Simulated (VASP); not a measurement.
# WS2 (P6_3/mmc) in VASP: single point with PBE

Aim: the single point of WS2 with PBE.

Everything below comes from runs of VASP 6.6.1. Logs are shortened: lines on timing, memory, paths and dates and some standing lists are left out, and cuts for length are marked.

## 1. The cell of the first run

It takes space group P6_3/mmc (No. 194, hexagonal). The conventional cell has a = 3.188 Å, b = 3.188 Å, c = 14.814 Å, α = 90.00°, β = 90.00°, γ = 120.00°. W (site symmetry -6m2) has 6 S at 2.42 Å and 6 W at 3.19 Å within 3.2 Å. Within 3.2 Å of S (site symmetry 3m) lie 3 W at 2.42 Å and 7 S at 3.14 to 3.19 Å.

## 2. Single point, PBE

The input, INCAR:

```
  ALGO = Normal
  EDIFF = 1E-6
  ENCUT = 520
  GGA = PE
  ISIF = 2
  ISMEAR = 0
  LASPH = T
  LCHARG = F
  LREAL = F
  LWAVE = F
  NBANDS = 35
  NELM = 80
  PREC = Accurate
  SIGMA = 0.02
```

The input, KPOINTS:

```
k-points
0
Gamma
  12 12 4
```

The input, POSCAR:

```
WS2
1.0
    3.1878710562      0.0000000000      0.0000000000
   -1.5939355281      2.7607773187      0.0000000000
    0.0000000000      0.0000000000     14.8136931368
W S
2 4
Direct
    0.3333333333      0.6666666667      0.2500000000
    0.6666666667      0.3333333333      0.7500000000
    0.3333333333      0.6666666667      0.6439434653
    0.6666666667      0.3333333333      0.1439434653
    0.3333333333      0.6666666667      0.8560565347
    0.6666666667      0.3333333333      0.3560565347
```

Potentials or basis: VASP PAW PBE potentials, release 64 (W_sv, S).

Run with:

```sh
cat potpaw_PBE.64/W_sv/POTCAR potpaw_PBE.64/S/POTCAR > POTCAR
mpirun -np 1 vasp_std > vasp.out
```

OUTCAR:

```text
EDIFF = 1E-6
   ENCUT = 520
   GGA = PE
   ISIF = 2
   ISMEAR = 0
   LASPH = T
   LREAL = F
   NELM = 80
   PREC = Accurate

 ion  position               nearest neighbor table
   1  0.333  0.667  0.250-   4 2.42   6 2.42   4 2.42   6 2.42   4 2.42   6 2.42
   2  0.667  0.333  0.750-   3 2.42   5 2.42   3 2.42   5 2.42   3 2.42   5 2.42
   3  0.333  0.667  0.644-   2 2.42   2 2.42   2 2.42
   4  0.667  0.333  0.144-   1 2.42   1 2.42   1 2.42
   5  0.333  0.667  0.856-   2 2.42   2 2.42   2 2.42
   6  0.667  0.333  0.356-   1 2.42   1 2.42   1 2.42

  LATTYP: Found a hexagonal cell.
 ALAT       =     3.1878710562
 C/A-ratio  =     4.6468921972

  Lattice vectors:

 A1 = (   3.1878710562,   0.0000000000,   0.0000000000)
 A2 = (  -1.5939355281,   2.7607773187,   0.0000000000)
 A3 = (   0.0000000000,   0.0000000000,  14.8136931368)

Analysis of symmetry for initial positions (statically):
=====================================================================
 Subroutine PRICEL returns:
 Original cell was already a primitive cell.

 Routine SETGRP: Setting up the symmetry group for a
 hexagonal supercell.

 Subroutine GETGRP returns: Found 24 space group operations
 (whereof 12 operations were pure point group operations)
 out of a pool of 24 trial point group operations.

The static configuration has the point symmetry D_3d.
 The point group associated with its full space group is D_6h.

Analysis of symmetry for dynamics (positions and initial velocities):
=====================================================================
 Subroutine PRICEL returns:
 Original cell was already a primitive cell.

 Routine SETGRP: Setting up the symmetry group for a
 hexagonal supercell.

 Subroutine GETGRP returns: Found 24 space group operations
 (whereof 12 operations were pure point group operations)
 out of a pool of 24 trial point group operations.

The dynamic configuration has the point symmetry D_3d.
 The point group associated with its full space group is D_6h.

 Subroutine INISYM returns: Found 24 space group operations
 (whereof 12 operations are pure point group operations),
 and found     1 'primitive' translations

----------------------------------------------------------------------------------------

                                     Primitive cell

  volume of cell :     130.3753

  direct lattice vectors                    reciprocal lattice vectors
     3.187871056  0.000000000  0.000000000     0.313688974  0.181108413  0.000000000
    -1.593935528  2.760777319  0.000000000     0.000000000  0.362216827  0.000000000
     0.000000000  0.000000000 14.813693137     0.000000000  0.000000000  0.067505111

  length of vectors
     3.187871056  3.187871056 14.813693137     0.362216827  0.362216827  0.067505111

  position of ions in fractional coordinates (direct lattice)
     0.333333333  0.666666667  0.250000000
     0.666666667  0.333333333  0.750000000
     0.333333333  0.666666667  0.643943465
     0.666666667  0.333333333  0.143943465
     0.333333333  0.666666667  0.856056535
     0.666666667  0.333333333  0.356056535

  ion indices of the primitive-cell ions
   primitive index   ion index
                 1           1
                 2           2
                 3           3
                 4           4
                 5           5
                 6           6

----------------------------------------------------------------------------------------

 KPOINTS: k-points

Automatic generation of k-mesh.
 Grid dimensions read from file:
 generate k-points for:   12   12    4

 Generating k-lattice:

  Cartesian coordinates                     Fractional coordinates (reciprocal lattice)
     0.026140748  0.015092368  0.000000000     0.083333333  0.000000000  0.000000000
     0.000000000  0.030184736  0.000000000     0.000000000  0.083333333  0.000000000
     0.000000000  0.000000000  0.016876278     0.000000000  0.000000000  0.250000000

  Length of vectors
     0.030184736  0.030184736  0.016876278

  Shift w.r.t. Gamma in fractional coordinates (k-lattice)
     0.000000000  0.000000000  0.000000000

 Subroutine IBZKPT returns following result:
 ===========================================

 Found     57 irreducible k-points:

 Following reciprocal coordinates:
            Coordinates               Weight
  0.000000  0.000000  0.000000      1.000000
  0.083333 -0.000000  0.000000      6.000000
  0.166667 -0.000000  0.000000      6.000000
  0.250000 -0.000000  0.000000      6.000000
  0.333333 -0.000000  0.000000      6.000000
  0.416667 -0.000000  0.000000      6.000000
[... 16 lines left out ...]
  0.250000 -0.000000  0.250000     12.000000
  0.333333 -0.000000  0.250000     12.000000
 [... further k-points ...]
   k-points           NKPTS =     57   k-points in BZ     NKDIM =     57   number of bands    NBANDS=     35
   number of dos      NEDOS =    301   number of ions     NIONS =      6
   total plane-waves  NPLWV =  64512
   dimension x,y,z NGX =    24 NGY =   24 NGZ =  112
   dimension x,y,z NGXF=    48 NGYF=   48 NGZF=  224
   ions per type =               2   4
   NGX,Y,Z   is equivalent  to a cutoff of  12.52, 12.52, 12.57 a.u.
   NGXF,Y,Z  is equivalent  to a cutoff of  25.03, 25.03, 25.14 a.u.
 SYSTEM =  unknown system
   PREC   = accura    normal or accurate (medium, high low for compatibility)
   ISTART =      0    job   : 0-new  1-cont  2-samecut
   ICHARG =      2    charge: 1-file 2-atom 10-const
   ISPIN  =      1    spin polarized calculation?
   LNONCOLLINEAR =      F non collinear calculations
   LSORBIT =      F    spin-orbit coupling
   LASPH  =      T    aspherical Exc in radial PAW
   ENCUT  =  520.0 eV  38.22 Ry    6.18 a.u.   5.93  5.93 27.54*2*pi/ulx,y,z
   NELM   =     80;   NELMIN=  2; NELMDL= -5     # of ELM steps
   EDIFF  = 0.1E-05   stopping-criterion for ELM
   LREAL  =      F    real-space projection
   EDIFFG = 0.1E-04   stopping-criterion for IOM
   NSW    =      0    number of steps for IOM
   IBRION =     -1    ionic relax: 0-MD 1-quasi-New 2-CG
   NFREE  =      0    steps in history (QN), initial steepest desc. (CG)
   ISIF   =      2    stress and relaxation
   ISYM   =      2    0-nonsym 1-usesym 2-fastsym
   POTIM  = 0.5000    time-step for ionic-motion
   TEBEG  =    0.0;   TEEND  =   0.0 temperature during run
   PSTRESS=    0.0 pullay stress
   NELECT =      52.0000    total number of electrons
   NUPDOWN=      -1.0000    fix difference up-down
   EMIN   =  10.00;   EMAX   =-10.00  energy-range for DOS
   EFERMI =   0.00;   METHOD = LEGACY
   ISMEAR =     0;   SIGMA  =   0.02  broadening in eV -4-tet -1-fermi 0-gaus
   EFERMI_NEDOS =   21; number of points for ismear=-14 and -15
   IALGO  =     38    algorithm
   IMIX   =      4    mixing-type and parameters
     AMIX     =   0.40;   BMIX     =  1.00
     AMIX_MAG =   1.60;   BMIX_MAG =  1.00
  volume/ion in A,a.u.               =      21.73       146.64
  Fermi-wavevector in a.u.,A,eV,Ry     =   1.205066  2.277244 19.758160  1.452184
  Thomas-Fermi vector in A             =   2.340773
   LORBIT       =      0    0 simple, 1 ext, 2 COOP (PROOUT), +10 PAW based schemes
   GGA     = PE    functional components
   LHFCALC =     F    Hartree Fock is set to
   AEXX    =    0.0000 exact exchange contribution
   IVDW    =     0    specifies the selected vdW correction
   LEPSILON=     F    determine dielectric tensor
   LRPA    =     F    only Hartree local field effects (RPA)
 non-spin polarized calculation
 Gauss-broadening in eV      SIGMA  =   0.02
  energy-cutoff  :      520.00
  volume of cell :      130.38
 maximum number of plane-waves:      3544
 NGX is ok and might be reduce to    24

 number of electron      52.0000002 magnetization

 Free energy of the ion-electron system (eV)
  ---------------------------------------------------
  ext. energy  EPLUGINS =         0.00000000
  ---------------------------------------------------
  free energy    TOTEN  =       -47.36392833 eV

  energy without entropy =      -47.36392833  energy(sigma->0) =      -47.36392833

 E-fermi :   4.8050     XC(G=0):  -9.5216

 val. band max:        4.7247513827   @ k =   0.0000   0.0000   0.0000
 cond. band min:       6.3598529670   @ k =   0.3333   0.3333   0.0000
 fundamental gap:      1.6351015843
 Fermi energy:         4.8049939403

 k-point     1 :       0.0000    0.0000    0.0000
  band No.  band energies     occupation
      1     -69.4945      2.00000
      2     -69.4945      2.00000
      3     -33.7224      2.00000
      4     -33.7224      2.00000
      5     -33.5786      2.00000
      6     -33.5786      2.00000
[... 27 lines left out ...]
     34       7.5721      0.00000
     35       9.5865      0.00000

 k-point     2 :       0.0833   -0.0000    0.0000
  band No.  band energies     occupation
      1     -69.4934      2.00000
      2     -69.4934      2.00000
      3     -33.7185      2.00000
      4     -33.7185      2.00000
      5     -33.6009      2.00000
      6     -33.6008      2.00000
[... 27 lines left out ...]
     34       7.6312      0.00000
     35      10.0696      0.00000

 k-point     3 :       0.1667   -0.0000    0.0000
  band No.  band energies     occupation
      1     -69.4904      2.00000
      2     -69.4904      2.00000
      3     -33.7076      2.00000
      4     -33.7076      2.00000
      5     -33.6612      2.00000
      6     -33.6612      2.00000
[... 27 lines left out ...]
     34       8.1210      0.00000
     35      10.8708      0.00000
[... 723 lines left out ...]
 k-point    23 :       0.2500   -0.0000    0.2500
  band No.  band energies     occupation
      1     -69.4864      2.00000
      2     -69.4864      2.00000
      3     -33.7426      2.00000
      4     -33.7426      2.00000
      5     -33.6927      2.00000
      6     -33.6927      2.00000
[... 27 lines left out ...]
     34       8.6280      0.00000
     35      11.2866      0.00000

 k-point    24 :       0.3333   -0.0000    0.2500
  band No.  band energies     occupation
      1     -69.4823      2.00000
      2     -69.4823      2.00000
      3     -33.8229      2.00000
      4     -33.8229      2.00000
      5     -33.6778      2.00000
      6     -33.6778      2.00000
[... 27 lines left out ...]
     34       8.9985      0.00000
     35      11.0910      0.00000

 [... further k-points ...]

------------------------ aborting loop because EDIFF is reached ----------------------------------------

  FORCE on cell =-STRESS in cart. coord.  units (eV):
  Direction    XX          YY          ZZ          XY          YZ          ZX
  --------------------------------------------------------------------------------------
  -------------------------------------------------------------------------------------
  Total       -0.0357798     -0.0357798     -0.0343685      0.0000000     -0.0000000      0.0000000
  in kB       -0.4396969     -0.4396969     -0.4223535      0.0000000     -0.0000000      0.0000000
  external PRESSURE =      -0.4339158 kB  Pullay stress =       0.0000000 kB

 VOLUME and BASIS-vectors are now :
 -----------------------------------------------------------------------------
  energy-cutoff  :      520.00
  volume of cell :      130.38
      direct lattice vectors                 reciprocal lattice vectors
     3.187871056  0.000000000  0.000000000     0.313688974  0.181108413  0.000000000
    -1.593935528  2.760777319  0.000000000     0.000000000  0.362216827  0.000000000
     0.000000000  0.000000000 14.813693137     0.000000000  0.000000000  0.067505111

 POSITION                                       TOTAL-FORCE (eV/Angst)
 -----------------------------------------------------------------------------------
     -0.00000      1.84052      3.70342         0.000000      0.000000     -0.000000
      1.59394      0.92026     11.11027        -0.000000     -0.000000     -0.000000
     -0.00000      1.84052      9.53918         0.000000     -0.000000     -0.001867
      1.59394      0.92026      2.13233         0.000000     -0.000000     -0.001867
     -0.00000      1.84052     12.68136         0.000000      0.000000      0.001867
      1.59394      0.92026      5.27451        -0.000000     -0.000000      0.001867
 -----------------------------------------------------------------------------------
    total drift:                               -0.000000      0.000000     -0.000000

  FREE ENERGIE OF THE ION-ELECTRON SYSTEM (eV)
  ---------------------------------------------------
  free  energy   TOTEN  =       -47.3639283330 eV

  energy  without entropy=      -47.3639283330  energy(sigma->0) =      -47.36392833
```

Wall time 5.8 min (1 thread of Oxide Virtual Turin-like, shared host); peak memory 0.33 GiB.

Results:

* Free energy: -47.3639 eV
* Pressure: 0.0 GPa
* Band gap on the k mesh: 1.64 eV (least direct gap 1.80 eV)

Levels at points of the mesh, in eV from the valence-band top:
```
           k point  band 22  band 23  band 24  band 25  band 26  band 27  band 28  band 29  band 30  band 31
(0.00, 0.00, 0.00)    -1.79    -1.79    -1.79    -0.42     0.00     2.69     2.69     2.69     2.69     2.84
(0.50, 0.00, 0.00)    -2.31    -1.46    -1.45    -1.11    -1.10     2.65     2.66     3.07     3.13     3.74
(0.00, 0.00, 0.50)    -1.79    -1.79    -1.79    -0.18    -0.18     2.69     2.69     2.69     2.69     2.84
(0.50, 0.00, 0.50)    -2.32    -1.45    -1.45    -1.10    -1.10     2.66     2.66     3.10     3.10     3.85
```

Caveat: spin-orbit coupling is left out, which moves the levels of the heavy elements; this functional lacks dispersion, which binds layers or chains, so the pressure and a relaxed spacing across them are unreliable.
